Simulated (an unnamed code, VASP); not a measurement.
**CoSi in VASP and in the unnamed code**

```
Si Co
1.0
     1.97736   -1.97738    0.00000
     1.97736    1.97738    0.00000
     0.00000    0.00000    2.80699
Si Co
1 1
Direct
  0.00000 0.00000 0.00000
  0.50000 0.50000 0.50000
```

Alike in both runs: task relaxation of cell and atoms; functional PBEsol; k mesh 8 × 8 × 8; occupations gaussian, width 0.1 eV; collinear spin.

|  | VASP | unnamed code |
| --- | --- | --- |
| version | VASP 6.6.1 | unnamed code |
| potentials or method | VASP PAW PBE potentials, release 64 (Si, Co_sv) | scalar-relativistic, plane waves, PAW |
| plane-wave cutoff (eV) | 690 | 420 |
| valence electrons in the cell | 21 | 21 |

```tsv
	VASP	unnamed code	unnamed code less VASP
gap on the k mesh at the Fermi level, each at its own relaxed structure (eV)	none	none	-
net moment per atom (μB)	0.00	0.20	+0.203
size of the moment on the site where the two differ most (μB)	0.00	0.42	+0.420
relaxed volume (Å³/atom)	10.37	10.41	+0.042
relaxed length of the cell vector where the two differ most in proportion (Å)	2.756	2.927	+0.1717
```

The net moments are unlike, so the other rows may belong to different states. VASP's potentials were made for PBE, not for PBEsol. Site moments also hang on the region over which each program counts them. A gap of «none» marks a metal or a gap that the smearing closes. The unnamed code's warnings: near symmetry operations not taken.
